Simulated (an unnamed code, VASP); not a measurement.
In2SbAs: VASP beside the unnamed code

Contents of POSCAR:

```
In2SbAs
1.0
    4.4824182406      0.0000000000      0.0000000000
    0.0000000000      4.4824182406      0.0000000000
    0.0000000000      0.0000000000      6.3331213927
As In Sb
1 2 1
Direct
    0.0000000000      0.0000000000      0.0000000000
    0.0000000000      0.5000000000      0.7668656609
    0.5000000000      0.0000000000      0.2331343391
    0.5000000000      0.5000000000      0.5000000000
```

INCAR.step1

```
PREC = Accurate
ENCUT = 400
EDIFF = 1E-5
ISMEAR = -1
SIGMA = 0.02
LREAL = F
LASPH = T
NELM = 120
ALGO = Normal
ISIF = 2
LWAVE = T
GGA = PE
NBANDS = 26
GGA_COMPAT = F
```

Contents of INCAR.step2:

```
PREC = Accurate
ENCUT = 400
EDIFF = 1E-6
ISMEAR = -1
SIGMA = 0.02
LREAL = F
LASPH = T
NELM = 120
ALGO = Normal
ISIF = 2
LWAVE = F
LCHARG = T
GGA = PE
LHFCALC = T
HFSCREEN = 0.2079
PRECFOCK = Normal
LELF = T
LVHAR = T
ISTART = 1
NBANDS = 26
GGA_COMPAT = F
```

KPOINTS

```
Automatic mesh
0
Gamma
  4 4 2
```

Input for the unnamed code:

```yaml
crystal:
  lattice:
    - [4.4824182406, 0.0, 0.0]
    - [0.0, 4.4824182406, 0.0]
    - [0.0, 0.0, 6.3331213927]
  atoms:
    - { symbol: As, position: [0.0, 0.0, 0.0] }
    - { symbol: In, position: [0.0, 0.5, 0.7668656609] }
    - { symbol: Sb, position: [0.5, 0.5, 0.5] }
    - { symbol: In, position: [0.5, 0.0, 0.2331343391] }
kpoints:
  mp_grid: { grid: [4, 4, 2] }
hamiltonian:
  xc: hse06
scf:
  occupations: { method: fermi_dirac, width: 0.02 }
  n_extra_bands: 5
output:
  forces: true
  stress: true
  eigenvalues: true
```

Alike in both runs: task single point; functional HSE06; k mesh 4 × 4 × 2; occupations fermi-dirac, width 0.02 eV; no spin polarisation.

|  | VASP | unnamed code |
| --- | --- | --- |
| version | VASP 6.6.1 | unnamed code |
| potentials or method | VASP PAW PBE potentials, release 64 (As, In_d, Sb) | plane waves, PAW |
| plane-wave cutoff (eV) | 400 | 420 |
| valence electrons in the cell | 36 | 56 |

The unnamed code gave:

| Property | Result |
| --- | --- |
| pressure (GPa) | -0.1 |
| rms of the force components (eV/Å) | 0.013 |

Q: Estimate VASP's values.

A: Pressure (GPa): -0.6; rms of the force components (eV/Å): 0.033.

With one functional, cell and mesh, what is left measures potentials, basis and numerics. VASP's potentials hold 36 valence electrons a cell and the unnamed code's 56, so a difference there can come from the potentials and not from the codes. The unnamed code's warnings: stress exchange threshold loose, stress scf threshold loose.

The k mesh is coarse, so the values compare programs but aren't converged. Neither program's run includes spin-orbit coupling.

How long it took:

|  | VASP | unnamed code |
| --- | --- | --- |
| wall time | not given | 22 s |
| run on | 1 core | 4 threads |
| processor | AMD EPYC 7R13 (Zen 3) | Arm Neoverse V2 |
| launch command | `mpirun -np 1 vasp_std > vasp.out` | `dft run input.yaml --threads 4 --pin off --max-ram 3686MiB --backend cpu --events-out ev --progress --plain --runs-dir out` |

Each run was timed once on a host shared with other jobs, which can slow it. A run may also have computed things that aren't shown. The unnamed code was a development build. These times show the scale of the cost.
